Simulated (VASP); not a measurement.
# WC (P-6m2) in VASP: a series of runs

Aim: see how the results for WC move with the level of theory and the settings. Levels: r2SCAN+rVV10, r2SCAN, B3LYP. Tasks: single point.

Everything below comes from runs of VASP 6.6.1. Logs are shortened: lines on timing, memory, paths and dates and some standing lists are left out, and cuts for length are marked.

### 1 The cell of the first run

The structure is hexagonal, space group P-6m2 (No. 187). Conventional cell: a = 2.847 Å, b = 2.847 Å, c = 2.779 Å, α = 90.00°, β = 90.00°, γ = 120.00°. Within 2.9 Å of W (site symmetry -6m2) lie 6 C at 2.15 Å and 8 W at 2.78 to 2.85 Å. Within 2.9 Å of C (site symmetry -6m2) lie 6 W at 2.15 Å and 8 C at 2.78 to 2.85 Å.

### 2 Single point, r2SCAN+rVV10

POSCAR

```
WC
1.0
    2.8471670250      0.0000000000      0.0000000000
   -1.4235835125      2.4657189725      0.0000000000
    0.0000000000      0.0000000000      2.7786939560
W C
1 1
Direct
    0.0000000000      0.0000000000      0.0000000000
    0.6666666667      0.3333333333      0.5000000000
```

INCAR.step1

```
  PREC = Accurate
  ENCUT = 1430
  ISMEAR = -1
  SIGMA = 0.05
  LREAL = False
  LASPH = True
  NELM = 120
  NBANDS = 16
  GGA = PE
  ALGO = Normal
  EDIFF = 1E-5
  LWAVE = True
  LCHARG = False
  GGA_COMPAT = False
```

INCAR.step2

```
  PREC = Accurate
  ENCUT = 1430
  EDIFF = 1E-6
  ISMEAR = -1
  SIGMA = 0.05
  LREAL = False
  LASPH = True
  NELM = 120
  ALGO = Normal
  ISIF = 2
  LWAVE = False
  LCHARG = False
  METAGGA = R2SCAN
  LMIXTAU = True
  LUSE_VDW = True
  IVDW_NL = 2
  BPARAM = 11.95
  CPARAM = 0.0093
  NBANDS = 16
  ISTART = 1
  GGA_COMPAT = False
```

KPOINTS

```
Automatic mesh
0
Gamma
  10 10 9
```

Potentials or basis: VASP PAW PBE potentials, release 64 (W_sv, C_h).

Launch:

```console
$ cat potpaw_PBE.64/W_sv/POTCAR potpaw_PBE.64/C_h/POTCAR > POTCAR
$ cp INCAR.step1 INCAR
$ mpirun -np 1 vasp_std > vasp.out
$ cp INCAR.step2 INCAR
$ mpirun -np 1 vasp_std > vasp.out
```

OUTCAR:

```text
PREC = Accurate
   ENCUT = 1430
   EDIFF = 1E-6
   ISMEAR = -1
   LREAL = False
   LASPH = True
   NELM = 120
   ISIF = 2
   METAGGA = R2SCAN
   IVDW_NL = 2
   BPARAM = 11.95
   ISTART = 1

 ion  position               nearest neighbor table
   1  0.000  0.000  0.000-   2 2.15   2 2.15   2 2.15   2 2.15   2 2.15   2 2.15
   2  0.667  0.333  0.500-   1 2.15   1 2.15   1 2.15   1 2.15   1 2.15   1 2.15

  LATTYP: Found a hexagonal cell.
 ALAT       =     2.8471670250
 C/A-ratio  =     0.9759504559

  Lattice vectors:

 A1 = (   2.8471670250,   0.0000000000,   0.0000000000)
 A2 = (  -1.4235835125,   2.4657189725,   0.0000000000)
 A3 = (   0.0000000000,   0.0000000000,   2.7786939560)

Analysis of symmetry for initial positions (statically):
=====================================================================
 Subroutine PRICEL returns:
 Original cell was already a primitive cell.

 Routine SETGRP: Setting up the symmetry group for a
 hexagonal supercell.

 Subroutine GETGRP returns: Found 12 space group operations
 (whereof 12 operations were pure point group operations)
 out of a pool of 24 trial point group operations.

The static configuration has the point symmetry D_3h.

Analysis of symmetry for dynamics (positions and initial velocities):
=====================================================================
 Subroutine PRICEL returns:
 Original cell was already a primitive cell.

 Routine SETGRP: Setting up the symmetry group for a
 hexagonal supercell.

 Subroutine GETGRP returns: Found 12 space group operations
 (whereof 12 operations were pure point group operations)
 out of a pool of 24 trial point group operations.

The dynamic configuration has the point symmetry D_3h.

 Subroutine INISYM returns: Found 12 space group operations
 (whereof 12 operations are pure point group operations),
 and found     1 'primitive' translations

----------------------------------------------------------------------------------------

                                     Primitive cell

  volume of cell :      19.5073

  direct lattice vectors                    reciprocal lattice vectors
     2.847167025  0.000000000  0.000000000     0.351226321  0.202780611  0.000000000
    -1.423583513  2.465718972  0.000000000     0.000000000  0.405561222  0.000000000
     0.000000000  0.000000000  2.778693956     0.000000000  0.000000000  0.359881302

  length of vectors
     2.847167025  2.847167025  2.778693956     0.405561222  0.405561222  0.359881302

  position of ions in fractional coordinates (direct lattice)
     0.000000000  0.000000000  0.000000000
     0.666666667  0.333333333  0.500000000

  ion indices of the primitive-cell ions
   primitive index   ion index
                 1           1
                 2           2

----------------------------------------------------------------------------------------

 KPOINTS: Automatic mesh

Automatic generation of k-mesh.
 Grid dimensions read from file:
 generate k-points for:   10   10    9

 Generating k-lattice:

  Cartesian coordinates                     Fractional coordinates (reciprocal lattice)
     0.035122632  0.020278061  0.000000000     0.100000000  0.000000000  0.000000000
     0.000000000  0.040556122  0.000000000     0.000000000  0.100000000  0.000000000
     0.000000000  0.000000000  0.039986811     0.000000000  0.000000000  0.111111111

  Length of vectors
     0.040556122  0.040556122  0.039986811

  Shift w.r.t. Gamma in fractional coordinates (k-lattice)
     0.000000000  0.000000000  0.000000000

 Subroutine IBZKPT returns following result:
 ===========================================

 Found     70 irreducible k-points:

 Following reciprocal coordinates:
            Coordinates               Weight
  0.000000  0.000000  0.000000      1.000000
  0.100000 -0.000000  0.000000      6.000000
  0.200000 -0.000000  0.000000      6.000000
  0.300000  0.000000  0.000000      6.000000
  0.400000  0.000000  0.000000      6.000000
  0.500000  0.000000  0.000000      3.000000
[... 16 lines left out ...]
  0.300000  0.100000  0.111111     24.000000
  0.400000  0.100000  0.111111     24.000000
 [... further k-points ...]
   k-points           NKPTS =     70   k-points in BZ     NKDIM =     70   number of bands    NBANDS=     16
   number of dos      NEDOS =    301   number of ions     NIONS =      2
   total plane-waves  NPLWV =  46656
   dimension x,y,z NGX =    36 NGY =   36 NGZ =   36
   dimension x,y,z NGXF=    72 NGYF=   72 NGZF=   72
   ions per type =               1   1
   NGX,Y,Z   is equivalent  to a cutoff of  21.02, 21.02, 21.54 a.u.
   NGXF,Y,Z  is equivalent  to a cutoff of  42.04, 42.04, 43.08 a.u.
 SYSTEM =  unknown system
   PREC   = accura    normal or accurate (medium, high low for compatibility)
   ISTART =      1    job   : 0-new  1-cont  2-samecut
   ICHARG =      0    charge: 1-file 2-atom 10-const
   ISPIN  =      1    spin polarized calculation?
   LNONCOLLINEAR =      F non collinear calculations
   LSORBIT =      F    spin-orbit coupling
   LASPH  =      T    aspherical Exc in radial PAW
   ENCUT  = 1430.0 eV 105.10 Ry   10.25 a.u.   8.78  8.78  8.57*2*pi/ulx,y,z
   NELM   =    120;   NELMIN=  2; NELMDL=  0     # of ELM steps
   EDIFF  = 0.1E-05   stopping-criterion for ELM
   LREAL  =      F    real-space projection
   EDIFFG = 0.1E-04   stopping-criterion for IOM
   NSW    =      0    number of steps for IOM
   IBRION =     -1    ionic relax: 0-MD 1-quasi-New 2-CG
   NFREE  =      0    steps in history (QN), initial steepest desc. (CG)
   ISIF   =      2    stress and relaxation
   ISYM   =      2    0-nonsym 1-usesym 2-fastsym
   POTIM  = 0.5000    time-step for ionic-motion
   TEBEG  =    0.0;   TEEND  =   0.0 temperature during run
   PSTRESS=    0.0 pullay stress
   NELECT =      18.0000    total number of electrons
   NUPDOWN=      -1.0000    fix difference up-down
   EMIN   =  10.00;   EMAX   =-10.00  energy-range for DOS
   EFERMI =   0.00;   METHOD = LEGACY
   ISMEAR =    -1;   SIGMA  =   0.05  broadening in eV -4-tet -1-fermi 0-gaus
   EFERMI_NEDOS =   21; number of points for ismear=-14 and -15
   IALGO  =     38    algorithm
   IMIX   =      4    mixing-type and parameters
     AMIX     =   0.40;   BMIX     =  1.00
     AMIX_MAG =   1.60;   BMIX_MAG =  1.00
  volume/ion in A,a.u.               =       9.75        65.82
  Fermi-wavevector in a.u.,A,eV,Ry     =   1.593798  3.011841 34.561407  2.540192
  Thomas-Fermi vector in A             =   2.691972
   LORBIT       =      0    0 simple, 1 ext, 2 COOP (PROOUT), +10 PAW based schemes
   METAGGA = R2SCAN    functional components
   LHFCALC =     F    Hartree Fock is set to
   AEXX    =    0.0000 exact exchange contribution
   IVDW_NL    =     2    kernel type
   BPARAM     =11.9500
   IVDW    =     0    specifies the selected vdW correction
   LEPSILON=     F    determine dielectric tensor
   LRPA    =     F    only Hartree local field effects (RPA)
 non-spin polarized calculation
  energy-cutoff  :     1430.00
  volume of cell :       19.51
 maximum number of plane-waves:      2435
 NGX is ok and might be reduce to    36

 number of electron      18.0000000 magnetization

 Free energy of the ion-electron system (eV)
  ---------------------------------------------------
  ext. energy  EPLUGINS =         0.00000000
  ---------------------------------------------------
  free energy    TOTEN  =       -61.26238729 eV

  energy without entropy =      -61.26063135  energy(sigma->0) =      -61.26150932

 E-fermi :  12.2185     XC(G=0): -15.3949

 val. band max:       12.2045207573   @ k =   0.4000   0.2000   0.0000
 cond. band min:      12.2516510964   @ k =   0.1000  -0.0000   0.3333
 fundamental gap:      0.0471303392
 Fermi energy:        12.2184769592

 k-point     1 :       0.0000    0.0000    0.0000
  band No.  band energies     occupation
      1     -63.5779      2.00000
      2     -26.8849      2.00000
      3     -26.7472      2.00000
      4     -26.7472      2.00000
      5      -3.5286      2.00000
      6       7.3352      2.00000
[... 8 lines left out ...]
     15      28.1282      0.00000
     16      30.3769      0.00000

 k-point     2 :       0.1000   -0.0000    0.0000
  band No.  band energies     occupation
      1     -63.5696      2.00000
      2     -26.8706      2.00000
      3     -26.8569      2.00000
      4     -26.7715      2.00000
      5      -3.2364      2.00000
      6       7.3927      2.00000
[... 8 lines left out ...]
     15      27.5445      0.00000
     16      30.9962      0.00000

 k-point     3 :       0.2000   -0.0000    0.0000
  band No.  band energies     occupation
      1     -63.5478      2.00000
      2     -27.1367      2.00000
      3     -26.8347      2.00000
      4     -26.8331      2.00000
      5      -2.4406      2.00000
      6       6.6343      2.00000
[... 8 lines left out ...]
     15      27.2696      0.00000
     16      32.2650      0.00000

 k-point     4 :       0.3000    0.0000    0.0000
  band No.  band energies     occupation
      1     -63.5208      2.00000
      2     -27.4686      2.00000
      3     -26.9119      2.00000
      4     -26.7863      2.00000
      5      -1.3618      2.00000
      6       5.5914      2.00000
[... 8 lines left out ...]
     15      28.3777      0.00000
     16      31.2846      0.00000
[... 324 lines left out ...]
 k-point    22 :       0.2000    0.1000    0.1111
  band No.  band energies     occupation
      1     -63.5232      2.00000
      2     -27.3152      2.00000
      3     -26.9171      2.00000
      4     -26.9015      2.00000
      5      -1.5039      2.00000
      6       6.1637      2.00000
[... 8 lines left out ...]
     15      27.1519      0.00000
     16      31.5248      0.00000

 k-point    23 :       0.3000    0.1000    0.1111
  band No.  band energies     occupation
      1     -63.4987      2.00000
      2     -27.5877      2.00000
      3     -26.9903      2.00000
      4     -26.8716      2.00000
      5      -0.5087      2.00000
      6       5.2465      2.00000
[... 8 lines left out ...]
     15      28.0833      0.00000
     16      30.4946      0.00000

 k-point    24 :       0.4000    0.1000    0.1111
  band No.  band energies     occupation
      1     -63.4836      2.00000
      2     -27.7515      2.00000
      3     -27.0446      2.00000
      4     -26.8433      2.00000
      5       0.2058      2.00000
      6       4.6739      2.00000
[... 8 lines left out ...]
     15      27.3478      0.00000
     16      31.5419      0.00000

 [... further k-points ...]
[... 5 lines left out ...]
  --------------------------------------------------------------------------------------
  -------------------------------------------------------------------------------------
  Total        3.6891962      3.6891962      4.0491429      0.0000000      0.0000000      0.0000000
  in kB      303.0017206    303.0017206    332.5649252      0.0000000      0.0000000      0.0000000
  external PRESSURE =     312.8561221 kB  Pullay stress =       0.0000000 kB

 VOLUME and BASIS-vectors are now :
 -----------------------------------------------------------------------------
  energy-cutoff  :     1430.00
  volume of cell :       19.51
      direct lattice vectors                 reciprocal lattice vectors
     2.847167025  0.000000000  0.000000000     0.351226321  0.202780611  0.000000000
    -1.423583513  2.465718972  0.000000000     0.000000000  0.405561222  0.000000000
     0.000000000  0.000000000  2.778693956     0.000000000  0.000000000  0.359881302

 POSITION                                       TOTAL-FORCE (eV/Angst)
 -----------------------------------------------------------------------------------
      0.00000      0.00000      0.00000        -0.000000      0.000000      0.000000
      1.42358      0.82191      1.38935         0.000000     -0.000000      0.000000
 -----------------------------------------------------------------------------------
    total drift:                               -0.000000      0.000000      0.000000

  FREE ENERGIE OF THE ION-ELECTRON SYSTEM (eV)
  ---------------------------------------------------
  free  energy   TOTEN  =       -61.2623872885 eV

  energy  without entropy=      -61.2606313493  energy(sigma->0) =      -61.26150932
```

It took 2.4 min on 1 thread of Intel Xeon 6975P-C (Granite Rapids), shared host; peak memory 0.45 GiB.

What came out:

```yaml
Free_energy: -61.2624 eV
Pressure: 31.3 GPa
Band_gap_on_the_k_mesh: zero (bands 9 and 10 overlap by 1.33 eV)
```

Stress tensor (GPa, compression positive):
```
30.30  0.00  0.00
 0.00 30.30  0.00
 0.00  0.00 33.26
```

Levels at points of the mesh, in eV from the Fermi level:
| k point | band 6 | band 7 | band 8 | band 9 | band 10 | band 11 | band 12 | band 13 |
| --- | --- | --- | --- | --- | --- | --- | --- | --- |
| (0.00, 0.00, 0.00) | -4.88 | -3.77 | -3.77 | 0.11 | 3.73 | 3.73 | 6.33 | 6.33 |
| (0.50, 0.00, 0.00) | -7.65 | -4.06 | -4.02 | -0.54 | 2.70 | 5.15 | 5.57 | 7.68 |

Caveat: the cell stands under pressure; the PAW data sets were made with another functional, which shifts forces and pressure a little; spin-orbit coupling is left out, which moves the levels of the heavy elements.

### 3 Single point, r2SCAN

This run uses another cell than the first one, of 11.00 Å³/atom.

POSCAR

```
WC
1.0
    2.9635046684      0.0000000000      0.0000000000
   -1.4817523342      2.5664703270      0.0000000000
    0.0000000000      0.0000000000      2.8922337321
W C
1 1
Direct
    0.0000000000      0.0000000000      0.0000000000
    0.6666666667      0.3333333333      0.5000000000
```

INCAR.step1

```
SYSTEM = WC
PREC     = Accurate       ! precision mode
ENCUT    = 1430           ! plane-wave cutoff, eV
ISMEAR   = -1             ! smearing method
SIGMA    = 0.05           ! smearing width, eV
LREAL    = .False.        ! projectors in reciprocal space
LASPH    = .True.         ! aspherical terms in the spheres
NELM     = 120            ! most SCF steps
NBANDS   = 16             ! bands
GGA      = PE             ! functional
ALGO     = Normal         ! electronic algorithm
EDIFF    = 1E-5           ! SCF threshold, eV
LWAVE    = .True.         ! write WAVECAR
LCHARG   = .False.        ! write CHGCAR
GGA_COMPAT= .False.
```

INCAR.step2

```
SYSTEM = WC
PREC     = Accurate       ! precision mode
ENCUT    = 1430           ! plane-wave cutoff, eV
EDIFF    = 1E-6           ! SCF threshold, eV
ISMEAR   = -1             ! smearing method
SIGMA    = 0.05           ! smearing width, eV
LREAL    = .False.        ! projectors in reciprocal space
LASPH    = .True.         ! aspherical terms in the spheres
NELM     = 120            ! most SCF steps
ALGO     = Normal         ! electronic algorithm
ISIF     = 2              ! what is computed and relaxed
LWAVE    = .False.        ! write WAVECAR
LCHARG   = .True.         ! write CHGCAR
METAGGA  = R2SCAN         ! meta-GGA
LMIXTAU  = .True.       
LELF     = .True.         ! ELF
LVHAR    = .True.       
NBANDS   = 16             ! bands
ISTART   = 1            
GGA_COMPAT= .False.
```

KPOINTS

```
Automatic mesh
0
Gamma
  10 10 9
  0 0 0
```

Potentials or basis: VASP PAW PBE potentials, release 64 (W_sv, C_h).

Launch:

```console
$ cat potpaw_PBE.64/W_sv/POTCAR potpaw_PBE.64/C_h/POTCAR > POTCAR
$ cp INCAR.step1 INCAR
$ mpirun -np 1 vasp_std > vasp.out
$ cp INCAR.step2 INCAR
$ mpirun -np 1 vasp_std > vasp.out
```

Wall time 7.5 min (1 thread of AMD EPYC 7R43 (Zen 3), shared host); peak memory 0.3 GiB.

The run converged. Its results:

```yaml
Free_energy: -61.5653 eV
Pressure: -18.3 GPa
Band_gap_on_the_k_mesh: zero (bands 9 and 10 overlap by 1.13 eV)
```

Stress tensor (GPa, compression positive):
```
-16.71   0.00   0.00
  0.00 -16.71   0.00
  0.00   0.00 -21.57
```

Levels at points of the mesh, in eV from the Fermi level:
| k point | band 5 | band 6 | band 7 | band 8 | band 9 | band 10 | band 11 | band 12 | band 13 | band 14 |
| --- | --- | --- | --- | --- | --- | --- | --- | --- | --- | --- |
| (0.00, 0.00, 0.00) | -14.82 | -4.19 | -3.27 | -3.27 | 0.05 | 3.11 | 3.11 | 5.59 | 5.59 | 6.34 |
| (0.50, 0.00, 0.00) | -11.60 | -7.08 | -3.54 | -3.45 | -0.51 | 2.28 | 4.36 | 4.69 | 6.88 | 9.63 |

Caveat: the cell stands under tension; the PAW data sets were made with another functional, which shifts forces and pressure a little; spin-orbit coupling is left out, which moves the levels of the heavy elements.

(Part 1 of 2 ends here.)

The gap in the log of VASP goes by the Fermi energy; the results here count the filled bands.